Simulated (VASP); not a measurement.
# KCaF3 (Pm-3m) in VASP: notebook

The runs below take KCaF3 through single point, with LDA.

Program: VASP 6.6.1. These are calculated values, not measurements. Logs are shortened: lines on timing, memory, paths and dates and some standing lists are left out, and cuts for length are marked.

## (1) The cell of the first run

Symmetry: Pm-3m, No. 221, cubic system. The conventional cell has a = 4.541 Å, b = 4.541 Å, c = 4.541 Å, α = 90.00°, β = 90.00°, γ = 90.00°. K (site symmetry m-3m) has 12 F at 3.21 Å and 8 Ca at 3.93 Å within 4.2 Å. Within 3.0 Å of Ca (site symmetry m-3m) lie 6 F at 2.27 Å. Within 3.0 Å of F (site symmetry 4/mmm) lie 2 Ca at 2.27 Å.

## (2) Single point, LDA

INCAR

```
PREC     = Accurate       # precision mode
ENCUT    = 600            # plane-wave cutoff, eV
EDIFF    = 1E-6           # SCF threshold, eV
ISMEAR   = 0              # smearing method
SIGMA    = 0.01           # smearing width, eV
LREAL    = False          # projectors in reciprocal space
LASPH    = True           # aspherical terms in the spheres
NELM     = 120            # most SCF steps
ALGO     = Normal         # electronic algorithm
ISIF     = 2              # what is computed and relaxed
LWAVE    = False          # write WAVECAR
LCHARG   = False          # write CHGCAR
GGA      = CA             # functional
NBANDS   = 28             # bands
GGA_COMPAT= False
```

KPOINTS

```
regular mesh
0
Gamma
  4 4 4
```

POSCAR

```
KCaF3
1.0
    4.5407028422      0.0000000000      0.0000000000
    0.0000000000      4.5407028422      0.0000000000
    0.0000000000      0.0000000000      4.5407028422
K Ca F
1 1 3
Direct
    0.5000000000      0.5000000000      0.5000000000
    0.0000000000      0.0000000000      0.0000000000
    0.0000000000      0.5000000000      0.0000000000
    0.0000000000      0.0000000000      0.5000000000
    0.5000000000      0.0000000000      0.0000000000
```

Potentials or basis: VASP PAW LDA potentials, release 64 (K_sv, Ca_sv, F).

Run with:

```sh
$ cat potpaw_LDA.64/K_sv/POTCAR potpaw_LDA.64/Ca_sv/POTCAR potpaw_LDA.64/F/POTCAR > POTCAR
$ mpirun -np 1 vasp_std > vasp.out
```

OUTCAR:

```text
PREC = Accurate
   ENCUT = 600
   EDIFF = 1E-6
   ISMEAR = 0
   LREAL = False
   LASPH = True
   NELM = 120
   ISIF = 2
   GGA = CA

 ion  position               nearest neighbor table
   1  0.500  0.500  0.500-
   2  0.000  0.000  0.000-   3 2.27   4 2.27   5 2.27   4 2.27   3 2.27   5 2.27
   3  0.000  0.500  0.000-   2 2.27   2 2.27
   4  0.000  0.000  0.500-   2 2.27   2 2.27
   5  0.500  0.000  0.000-   2 2.27   2 2.27

  LATTYP: Found a simple cubic cell.
 ALAT       =     4.5407028422

  Lattice vectors:

 A1 = (   4.5407028422,   0.0000000000,   0.0000000000)
 A2 = (   0.0000000000,   4.5407028422,   0.0000000000)
 A3 = (   0.0000000000,   0.0000000000,   4.5407028422)

Analysis of symmetry for initial positions (statically):
=====================================================================
 Subroutine PRICEL returns:
 Original cell was already a primitive cell.

 Routine SETGRP: Setting up the symmetry group for a
 simple cubic supercell.

 Subroutine GETGRP returns: Found 48 space group operations
 (whereof 48 operations were pure point group operations)
 out of a pool of 48 trial point group operations.

The static configuration has the point symmetry O_h .

Analysis of symmetry for dynamics (positions and initial velocities):
=====================================================================
 Subroutine PRICEL returns:
 Original cell was already a primitive cell.

 Routine SETGRP: Setting up the symmetry group for a
 simple cubic supercell.

 Subroutine GETGRP returns: Found 48 space group operations
 (whereof 48 operations were pure point group operations)
 out of a pool of 48 trial point group operations.

The dynamic configuration has the point symmetry O_h .

 Subroutine INISYM returns: Found 48 space group operations
 (whereof 48 operations are pure point group operations),
 and found     1 'primitive' translations

----------------------------------------------------------------------------------------

                                     Primitive cell

  volume of cell :      93.6201

  direct lattice vectors                    reciprocal lattice vectors
     4.540702842  0.000000000  0.000000000     0.220230223  0.000000000  0.000000000
     0.000000000  4.540702842  0.000000000     0.000000000  0.220230223  0.000000000
     0.000000000  0.000000000  4.540702842     0.000000000  0.000000000  0.220230223

  length of vectors
     4.540702842  4.540702842  4.540702842     0.220230223  0.220230223  0.220230223

  position of ions in fractional coordinates (direct lattice)
     0.500000000  0.500000000  0.500000000
     0.000000000  0.000000000  0.000000000
     0.000000000  0.500000000  0.000000000
     0.000000000  0.000000000  0.500000000
     0.500000000  0.000000000  0.000000000

  ion indices of the primitive-cell ions
   primitive index   ion index
                 1           1
                 2           2
                 3           3
                 4           4
                 5           5

----------------------------------------------------------------------------------------

 KPOINTS: regular mesh

Automatic generation of k-mesh.
 Grid dimensions read from file:
 generate k-points for:    4    4    4

 Generating k-lattice:

  Cartesian coordinates                     Fractional coordinates (reciprocal lattice)
     0.055057556  0.000000000  0.000000000     0.250000000  0.000000000  0.000000000
     0.000000000  0.055057556  0.000000000     0.000000000  0.250000000  0.000000000
     0.000000000  0.000000000  0.055057556     0.000000000  0.000000000  0.250000000

  Length of vectors
     0.055057556  0.055057556  0.055057556

  Shift w.r.t. Gamma in fractional coordinates (k-lattice)
     0.000000000  0.000000000  0.000000000

 Subroutine IBZKPT returns following result:
 ===========================================

 Found     10 irreducible k-points:

 Following reciprocal coordinates:
            Coordinates               Weight
  0.000000  0.000000  0.000000      1.000000
  0.250000  0.000000  0.000000      6.000000
  0.500000  0.000000  0.000000      3.000000
  0.250000  0.250000  0.000000     12.000000
  0.500000  0.250000  0.000000     12.000000
  0.500000  0.500000  0.000000      3.000000
  0.250000  0.250000  0.250000      8.000000
  0.500000  0.250000  0.250000     12.000000
  0.500000  0.500000  0.250000      6.000000
  0.500000  0.500000  0.500000      1.000000
   k-points           NKPTS =     10   k-points in BZ     NKDIM =     10   number of bands    NBANDS=     28
   number of dos      NEDOS =    301   number of ions     NIONS =      5
   total plane-waves  NPLWV =  46656
   dimension x,y,z NGX =    36 NGY =   36 NGZ =   36
   dimension x,y,z NGXF=    72 NGYF=   72 NGZF=   72
   ions per type =               1   1   3
   NGX,Y,Z   is equivalent  to a cutoff of  13.18, 13.18, 13.18 a.u.
   NGXF,Y,Z  is equivalent  to a cutoff of  26.36, 26.36, 26.36 a.u.
 SYSTEM =  unknown system
   PREC   = accura    normal or accurate (medium, high low for compatibility)
   ISTART =      0    job   : 0-new  1-cont  2-samecut
   ICHARG =      2    charge: 1-file 2-atom 10-const
   ISPIN  =      1    spin polarized calculation?
   LNONCOLLINEAR =      F non collinear calculations
   LSORBIT =      F    spin-orbit coupling
   LASPH  =      T    aspherical Exc in radial PAW
   ENCUT  =  600.0 eV  44.10 Ry    6.64 a.u.   9.07  9.07  9.07*2*pi/ulx,y,z
   NELM   =    120;   NELMIN=  2; NELMDL= -5     # of ELM steps
   EDIFF  = 0.1E-05   stopping-criterion for ELM
   LREAL  =      F    real-space projection
   EDIFFG = 0.1E-04   stopping-criterion for IOM
   NSW    =      0    number of steps for IOM
   IBRION =     -1    ionic relax: 0-MD 1-quasi-New 2-CG
   NFREE  =      0    steps in history (QN), initial steepest desc. (CG)
   ISIF   =      2    stress and relaxation
   ISYM   =      2    0-nonsym 1-usesym 2-fastsym
   POTIM  = 0.5000    time-step for ionic-motion
   TEBEG  =    0.0;   TEEND  =   0.0 temperature during run
   PSTRESS=    0.0 pullay stress
   NELECT =      40.0000    total number of electrons
   NUPDOWN=      -1.0000    fix difference up-down
   EMIN   =  10.00;   EMAX   =-10.00  energy-range for DOS
   EFERMI =   0.00;   METHOD = LEGACY
   ISMEAR =     0;   SIGMA  =   0.01  broadening in eV -4-tet -1-fermi 0-gaus
   EFERMI_NEDOS =   21; number of points for ismear=-14 and -15
   IALGO  =     38    algorithm
   IMIX   =      4    mixing-type and parameters
     AMIX     =   0.40;   BMIX     =  1.00
     AMIX_MAG =   1.60;   BMIX_MAG =  1.00
  volume/ion in A,a.u.               =      18.72       126.36
  Fermi-wavevector in a.u.,A,eV,Ry     =   1.233025  2.330079 20.685614  1.520350
  Thomas-Fermi vector in A             =   2.367771
   LORBIT       =      0    0 simple, 1 ext, 2 COOP (PROOUT), +10 PAW based schemes
   GGA     = CA    functional components
   LHFCALC =     F    Hartree Fock is set to
   AEXX    =    0.0000 exact exchange contribution
   IVDW    =     0    specifies the selected vdW correction
   LEPSILON=     F    determine dielectric tensor
   LRPA    =     F    only Hartree local field effects (RPA)
 non-spin polarized calculation
 Gauss-broadening in eV      SIGMA  =   0.01
  energy-cutoff  :      600.00
  volume of cell :       93.62
 maximum number of plane-waves:      3136
   NGX = 19   NGY = 19   NGZ = 19

 number of electron      40.0000036 magnetization

 Free energy of the ion-electron system (eV)
  ---------------------------------------------------
  ext. energy  EPLUGINS =         0.00000000
  ---------------------------------------------------
  free energy    TOTEN  =       -27.50023039 eV

  energy without entropy =      -27.50023039  energy(sigma->0) =      -27.50023039

 E-fermi :  -3.0058     XC(G=0):  -8.9565

 val. band max:       -3.1106596391   @ k =   0.5000   0.5000   0.5000
 cond. band min:       2.5193334865   @ k =   0.0000   0.0000   0.0000
 fundamental gap:      5.6299931256
 Fermi energy:        -3.0058470935

 k-point     1 :       0.0000    0.0000    0.0000
  band No.  band energies     occupation
      1     -38.2621      2.00000
      2     -29.4154      2.00000
      3     -21.8455      2.00000
      4     -21.7288      2.00000
      5     -21.7288      2.00000
      6     -19.6909      2.00000
[... 20 lines left out ...]
     27       7.6826      0.00000
     28       7.6826      0.00000

 k-point     2 :       0.2500    0.0000    0.0000
  band No.  band energies     occupation
      1     -38.2600      2.00000
      2     -29.4139      2.00000
      3     -22.0426      2.00000
      4     -21.8043      2.00000
      5     -21.7277      2.00000
      6     -19.6888      2.00000
[... 20 lines left out ...]
     27       7.5706      0.00000
     28       8.1786      0.00000

 k-point     3 :       0.5000    0.0000    0.0000
  band No.  band energies     occupation
      1     -38.2579      2.00000
      2     -29.4125      2.00000
      3     -22.2479      2.00000
      4     -21.8125      2.00000
      5     -21.7266      2.00000
      6     -19.6867      2.00000
[... 20 lines left out ...]
     27       7.3399      0.00000
     28       7.8354      0.00000

 k-point     4 :       0.2500    0.2500    0.0000
  band No.  band energies     occupation
      1     -38.2580      2.00000
      2     -29.4125      2.00000
      3     -22.0587      2.00000
      4     -22.0216      2.00000
      5     -21.7634      2.00000
      6     -19.6868      2.00000
[... 144 lines left out ...]
     27       7.5056      0.00000
     28       8.3890      0.00000

 k-point     9 :       0.5000    0.5000    0.2500
  band No.  band energies     occupation
      1     -38.2517      2.00000
      2     -29.4085      2.00000
      3     -22.2459      2.00000
      4     -22.2459      2.00000
      5     -22.0335      2.00000
      6     -19.2959      2.00000
[... 20 lines left out ...]
     27       7.9008      0.00000
     28       8.6534      0.00000

 k-point    10 :       0.5000    0.5000    0.5000
  band No.  band energies     occupation
      1     -38.2497      2.00000
      2     -29.4073      2.00000
      3     -22.2433      2.00000
      4     -22.2433      2.00000
      5     -22.2433      2.00000
      6     -18.9621      2.00000
[... 20 lines left out ...]
     27       7.2901      0.00000
     28       9.1944      0.00000

------------------------ aborting loop because EDIFF is reached ----------------------------------------

  FORCE on cell =-STRESS in cart. coord.  units (eV):
  Direction    XX          YY          ZZ          XY          YZ          ZX
  --------------------------------------------------------------------------------------
  -------------------------------------------------------------------------------------
  Total       -3.7896563     -3.7896563     -3.7896563      0.0000000      0.0000000     -0.0000000
  in kB      -64.8546559    -64.8546559    -64.8546559      0.0000000      0.0000000     -0.0000000
  external PRESSURE =     -64.8546559 kB  Pullay stress =       0.0000000 kB

 VOLUME and BASIS-vectors are now :
 -----------------------------------------------------------------------------
  energy-cutoff  :      600.00
  volume of cell :       93.62
      direct lattice vectors                 reciprocal lattice vectors
     4.540702842  0.000000000  0.000000000     0.220230223  0.000000000  0.000000000
     0.000000000  4.540702842  0.000000000     0.000000000  0.220230223  0.000000000
     0.000000000  0.000000000  4.540702842     0.000000000  0.000000000  0.220230223

 POSITION                                       TOTAL-FORCE (eV/Angst)
 -----------------------------------------------------------------------------------
      2.27035      2.27035      2.27035         0.000000      0.000000      0.000000
      0.00000      0.00000      0.00000         0.000000      0.000000      0.000000
      0.00000      2.27035      0.00000         0.000000      0.000000      0.000000
      0.00000      0.00000      2.27035         0.000000      0.000000      0.000000
      2.27035      0.00000      0.00000         0.000000      0.000000      0.000000
 -----------------------------------------------------------------------------------
    total drift:                                0.000000      0.000000     -0.000000

  FREE ENERGIE OF THE ION-ELECTRON SYSTEM (eV)
  ---------------------------------------------------
  free  energy   TOTEN  =       -27.5002303950 eV

  energy  without entropy=      -27.5002303950  energy(sigma->0) =      -27.50023039
```

It took 34 s on 1 thread of Intel Xeon 8481C, shared host; peak memory 0.18 GiB.

Results:

| Item | Value |
| --- | --- |
| Free energy | -27.5002 eV |
| Pressure | -6.5 GPa |
| Band gap on the k mesh | 5.63 eV (least direct gap 5.82 eV) |

Levels at points of the mesh, in eV from the valence-band top:
```
           k point  band 17  band 18  band 19  band 20  band 21  band 22  band 23  band 24
(0.00, 0.00, 0.00)    -0.36    -0.19    -0.19    -0.19     5.63     8.55     8.55     8.55
(0.50, 0.00, 0.00)    -0.60    -0.48    -0.26    -0.26     7.70     8.24     8.90     9.28
(0.50, 0.50, 0.00)    -0.55    -0.55    -0.53    -0.01     8.69     9.06     9.10     9.10
(0.50, 0.50, 0.50)    -1.23     0.00     0.00     0.00     9.35     9.35     9.35     9.60
```

Caveat: the cell stands under tension. A k mesh can miss the band edges.

## (3) Single point, LDA

This run uses another cell than the first one, of 19.26 Å³/atom.

INCAR

```
SYSTEM = KCaF3
ALGO = Normal
EDIFF = 1E-6
ENCUT = 600
GGA_COMPAT = .False.
ISIF = 2
ISMEAR = 0
LASPH = .True.
LCHARG = .False.
LREAL = .False.
LWAVE = .False.
NBANDS = 28
NELM = 120
PREC = Accurate
SIGMA = 0.01
```

KPOINTS

```
k-points
0
Gamma
  4 4 4
  0 0 0
```

POSCAR: that of step 2 with these lines changed.

```diff
@@ -2,5 +2,5 @@
 1.0
-    4.5407028422      0.0000000000      0.0000000000
-    0.0000000000      4.5407028422      0.0000000000
-    0.0000000000      0.0000000000      4.5407028422
+    4.5839502341      0.0000000000      0.0000000000
+    0.0000000000      4.5839502341      0.0000000000
+    0.0000000000      0.0000000000      4.5839502341
 K Ca F
```

Potentials or basis: VASP PAW LDA potentials, release 64 (K_sv, Ca_sv, F).

Run with:

```sh
$ cat potpaw_LDA.64/K_sv/POTCAR potpaw_LDA.64/Ca_sv/POTCAR potpaw_LDA.64/F/POTCAR > POTCAR
$ mpirun -np 1 vasp_std > vasp.out
```

OUTCAR:

```text
SYSTEM = KCaF3
   EDIFF = 1E-6
   ENCUT = 600
   ISIF = 2
   ISMEAR = 0
   LASPH = .True.
   LREAL = .False.
   NELM = 120
   PREC = Accurate

 ion  position               nearest neighbor table
   1  0.500  0.500  0.500-
   2  0.000  0.000  0.000-   3 2.29   4 2.29   5 2.29   4 2.29   3 2.29   5 2.29
   3  0.000  0.500  0.000-   2 2.29   2 2.29
   4  0.000  0.000  0.500-   2 2.29   2 2.29
   5  0.500  0.000  0.000-   2 2.29   2 2.29

  LATTYP: Found a simple cubic cell.
 ALAT       =     4.5839502341

  Lattice vectors:

 A1 = (   4.5839502341,   0.0000000000,   0.0000000000)
 A2 = (   0.0000000000,   4.5839502341,   0.0000000000)
 A3 = (   0.0000000000,   0.0000000000,   4.5839502341)

Analysis of symmetry for initial positions (statically):
=====================================================================
 Subroutine PRICEL returns:
 Original cell was already a primitive cell.

 Routine SETGRP: Setting up the symmetry group for a
 simple cubic supercell.

[... 155 lines left out ...]

  energy without entropy =      -27.38836618  energy(sigma->0) =      -27.38836618

 E-fermi :  -3.1235     XC(G=0):  -8.8268

 val. band max:       -3.1922746616   @ k =   0.5000   0.5000   0.5000
 cond. band min:       2.3230299844   @ k =   0.0000   0.0000   0.0000
 fundamental gap:      5.5153046460
 Fermi energy:        -3.1234687736

 k-point     1 :       0.0000    0.0000    0.0000
  band No.  band energies     occupation
      1     -38.5136      2.00000
      2     -29.5783      2.00000
      3     -21.8989      2.00000
      4     -21.7845      2.00000
      5     -21.7845      2.00000
      6     -19.9212      2.00000
[... 299 lines left out ...]
     27       7.0276      0.00000
     28       8.8310      0.00000

------------------------ aborting loop because EDIFF is reached ----------------------------------------

  FORCE on cell =-STRESS in cart. coord.  units (eV):
  Direction    XX          YY          ZZ          XY          YZ          ZX
  --------------------------------------------------------------------------------------
  -------------------------------------------------------------------------------------
  Total       -4.3810599     -4.3810599     -4.3810599     -0.0000000     -0.0000000      0.0000000
  in kB      -72.8735769    -72.8735769    -72.8735769     -0.0000000     -0.0000000      0.0000000
  external PRESSURE =     -72.8735769 kB  Pullay stress =       0.0000000 kB

 VOLUME and BASIS-vectors are now :
 -----------------------------------------------------------------------------
  energy-cutoff  :      600.00
  volume of cell :       96.32
      direct lattice vectors                 reciprocal lattice vectors
     4.583950234  0.000000000  0.000000000     0.218152456  0.000000000  0.000000000
     0.000000000  4.583950234  0.000000000     0.000000000  0.218152456  0.000000000
     0.000000000  0.000000000  4.583950234     0.000000000  0.000000000  0.218152456

 POSITION                                       TOTAL-FORCE (eV/Angst)
 -----------------------------------------------------------------------------------
      2.29198      2.29198      2.29198         0.000000      0.000000      0.000000
      0.00000      0.00000      0.00000         0.000000      0.000000      0.000000
      0.00000      2.29198      0.00000         0.000000      0.000000      0.000000
      0.00000      0.00000      2.29198         0.000000      0.000000      0.000000
      2.29198      0.00000      0.00000         0.000000      0.000000      0.000000
 -----------------------------------------------------------------------------------
    total drift:                               -0.000000      0.000000     -0.000000

  FREE ENERGIE OF THE ION-ELECTRON SYSTEM (eV)
  ---------------------------------------------------
  free  energy   TOTEN  =       -27.3883661845 eV

  energy  without entropy=      -27.3883661845  energy(sigma->0) =      -27.38836618
```

Run time: 28 s. Hardware: 1 thread of Intel Xeon 8481C, shared host; peak memory 0.21 GiB.

What came out:

```
Free energy            : -27.3884 eV
Pressure               : -7.3 GPa
Band gap on the k mesh : 5.52 eV (least direct gap 5.71 eV)
```

Levels at points of the mesh, in eV from the valence-band top:
```csv
k point,band 18,band 19,band 20,band 21,band 22,band 23
"(0.00, 0.00, 0.00)",-0.20,-0.20,-0.20,5.52,8.45,8.45
"(0.50, 0.00, 0.00)",-0.46,-0.26,-0.26,7.57,8.07,8.77
"(0.50, 0.50, 0.00)",-0.53,-0.53,-0.01,8.53,8.92,8.96
"(0.50, 0.50, 0.50)",0.00,0.00,0.00,9.24,9.24,9.24
```

Caveat: the cell stands under tension. A k mesh can miss the band edges.
